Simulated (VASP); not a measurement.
Input of a VASP 6.6.1 run:

File INCAR:

```
SYSTEM = HfSi3O2
  PREC = Accurate
  ENCUT = 600
  EDIFF = 1E-7
  ISMEAR = 0
  SIGMA = 0.2
  LREAL = .False.
  LASPH = .True.
  NELM = 120
  ALGO = Normal
  ISIF = 3
  LWAVE = .False.
  LCHARG = .False.
  GGA = PE
  IBRION = 2
  NSW = 36
  EDIFFG = -0.08
  GGA_COMPAT = .False.
  NELMIN = 4
```

KPOINTS

```
Automatic mesh
0
Gamma
  5 5 3
  0 0 0
```

The input POSCAR:

```
HfSi3O2
1.0
    3.9334852500      0.0000000000      0.0000000000
   -1.9667426200      3.4064981500      0.0000000000
    0.0000000000      0.0000000000      7.1085352100
Hf Si O
1 3 2
Direct
    0.0000000000      0.0000000000      0.5000000000
    0.0000000000      0.0000000000      0.2462060000
    0.0000000000      0.0000000000      0.7537940000
    0.0000000000      0.0000000000      0.0000000000
    0.3333333300      0.6666666700      0.0000000000
    0.6666666700      0.3333333300      0.0000000000
```

Potentials or basis: VASP PAW PBE potentials, release 64 (Hf_pv, Si, O).

Command:

```bash
$ cat potpaw_PBE.64/Hf_pv/POTCAR potpaw_PBE.64/Si/POTCAR potpaw_PBE.64/O/POTCAR > POTCAR
$ mpirun -np 1 vasp_std > vasp.out
```

Estimate the relaxed volume.

16.56 Å³/atom.

Estimate the band gap on the k mesh.

zero (bands 17 and 18 overlap by 1.88 eV).

Forces in eV/Å, atoms in the order of the input:
```
Hf   0.000  0.000  0.000
Si   0.000  0.000  0.019
Si   0.000  0.000 -0.019
Si   0.000  0.000  0.000
O    0.000  0.000  0.000
O    0.000  0.000  0.000
```

Caveat: the k points lie up to 0.43 Å⁻¹ apart in the final cell, too coarse for converged energies and pressures of a metal; a cell axis changed by over 15 % at a fixed basis, so the end point is rough; spin-orbit coupling is left out, which moves the levels of the heavy elements.

The PBE cell relaxation behind this (6 atoms in its input) took 7 min (wall time) on one MPI rank of Intel Xeon 8481C. The host was shared with other jobs, which can slow a run.
